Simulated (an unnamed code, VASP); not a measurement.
**One calculation of PbF2, two programs**

INCAR

```
SYSTEM = PbF2
ALGO     = Normal         ! electronic algorithm
EDIFF    = 1E-6           ! SCF threshold, eV
ENCUT    = 520            ! plane-wave cutoff, eV
GGA      = PE             ! functional
ISIF     = 2              ! what is computed and relaxed
ISMEAR   = 0              ! smearing method
IVDW     = 12             ! dispersion correction
LASPH    = .True.         ! aspherical terms in the spheres
LCHARG   = .False.        ! write CHGCAR
LREAL    = .False.        ! projectors in reciprocal space
LWAVE    = .False.        ! write WAVECAR
NBANDS   = 21             ! bands
NELM     = 100            ! most SCF steps
PREC     = Accurate       ! precision mode
SIGMA    = 0.05           ! smearing width, eV
```

File KPOINTS:

```
k-points
0
Gamma
  8 8 8
  0 0 0
```

Contents of POSCAR:

```
PbF2
1.0
    0.0000000000      2.9253022500      3.0143977500
    2.9253022500      0.0000000000      3.0143977500
    2.9253022500      2.9253022500      0.0000000000
Pb F
1 2
Direct
    0.0000000000      0.0000000000      0.0000000000
    0.2500000000      0.2500000000      0.2500000000
    0.7500000000      0.7500000000      0.7500000000
```

Input for the unnamed code:

```yaml
crystal:
  lattice:
    - [0.0, 2.92530225, 3.01439775]
    - [2.92530225, 0.0, 3.01439775]
    - [2.92530225, 2.92530225, 0.0]
  atoms:
    - { symbol: Pb, position: [0.0, 0.0, 0.0] }
    - { symbol: F, position: [0.25, 0.25, 0.25] }
    - { symbol: F, position: [0.75, 0.75, 0.75] }
basis:
  ecutwfc: 420
kpoints:
  mp_grid: { grid: [8, 8, 8] }
hamiltonian:
  xc: pbe
  dispersion: d3bj
scf:
  occupations: { method: gaussian, width: 0.05 }
output:
  forces: true
  stress: true
  eigenvalues: true
```

Change from the starting cell: strain -0.015 along x and y, +0.015 along z, atoms carried along.

Alike in both runs: task single point; functional PBE; dispersion D3(BJ); k mesh 8 × 8 × 8; occupations gaussian, width 0.05 eV; no spin polarisation.

|  | VASP | unnamed code |
| --- | --- | --- |
| version | VASP 6.6.1 | unnamed code |
| potentials or method | VASP PAW PBE potentials, release 64 (Pb_d, F) | scalar-relativistic, plane waves, PAW |
| plane-wave cutoff (eV) | 520 | 420 |
| valence electrons in the cell | 28 | 28 |

The unnamed code gave:

* gap on the k mesh at the Fermi level (eV): 4.35
* least direct gap on the mesh (eV): 4.52
* pressure (GPa): 2.0
* traceless stress, the component that is largest in VASP (GPa): -1.04

**Question.** What did VASP give for the same quantities?

**Answer.** gap on the k mesh at the Fermi level (eV): 4.35; least direct gap on the mesh (eV): 4.52; pressure (GPa): 1.8; traceless stress, the component that is largest in VASP (GPa): -1.04.

Spin-orbit coupling is off throughout.

How long it took:

|  | unnamed code | VASP |
| --- | --- | --- |
| wall time | 3.1 s | not given |
| run on | 1 thread | 1 core |
| processor | not recorded | Intel Xeon 6975P-C (Granite Rapids) |
| launch command | `dft run input.yaml --threads 1 --pin off --max-ram 1228MiB --backend cpu --events-out ev --progress --plain --runs-dir out` | `mpirun -np 1 vasp_std > vasp.out` |

Each run was timed once on a host shared with other jobs, which can slow it. A time includes anything else that the run computed. The unnamed code was a development build. These times show the scale of the cost.
